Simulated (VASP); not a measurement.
Wanted: the native input for a VASP 6.6.1 run.

```
Task                   : single point
Functional             : PBE
Potentials or basis    : VASP PAW PBE potentials, release 64 (Ca_sv, F)
Cutoff                 : 600 eV
k mesh                 : 10 × 10 × 10
Occupations            : gaussian, width 0.05 eV
Spin                   : no spin polarisation
Dipole correction      : no
Further INCAR settings : ALGO = Normal; EDIFF = 1e-06; NBANDS = 19
```

The structure of CaF2 lies in POSCAR:

```
CaF2
1.0
    0.0000000000      2.5025360183      3.2532968238
    2.5025360183      0.0000000000      3.2532968238
    2.5025360183      2.5025360183      0.0000000000
Ca F
1 2
Direct
    0.0000000000      0.0000000000      0.0000000000
    0.2500000000      0.2500000000      0.2500000000
    0.7500000000      0.7500000000      0.7500000000
```

This cell differs from its parent crystal: ratio of the length along z to the lengths across it x 1.3, volume and fractional coordinates fixed.

The input as run:

INCAR

```
PREC = Accurate
ENCUT = 600
EDIFF = 1E-6
ISMEAR = 0
SIGMA = 0.05
LREAL = F
LASPH = T
NELM = 120
ALGO = Normal
ISIF = 2
LWAVE = F
LCHARG = F
GGA = PE
NBANDS = 19
GGA_COMPAT = F
```

KPOINTS

```
Automatic mesh
0
Gamma
  10 10 10
```

Potentials or basis: VASP PAW PBE potentials, release 64 (Ca_sv, F).

Command:

```sh
$ cat potpaw_PBE.64/Ca_sv/POTCAR potpaw_PBE.64/F/POTCAR > POTCAR
$ mpirun -np 1 vasp_std > vasp.out
```

It gave:

| Quantity | Value |
| --- | --- |
| Pressure | 2.2 GPa |
| Band gap on the k mesh | 5.05 eV (least direct gap 5.33 eV) |

Run time: 2.6 min on 1 thread of Intel Xeon 8259CL, with other jobs on the host, peak memory 0.24 GiB.
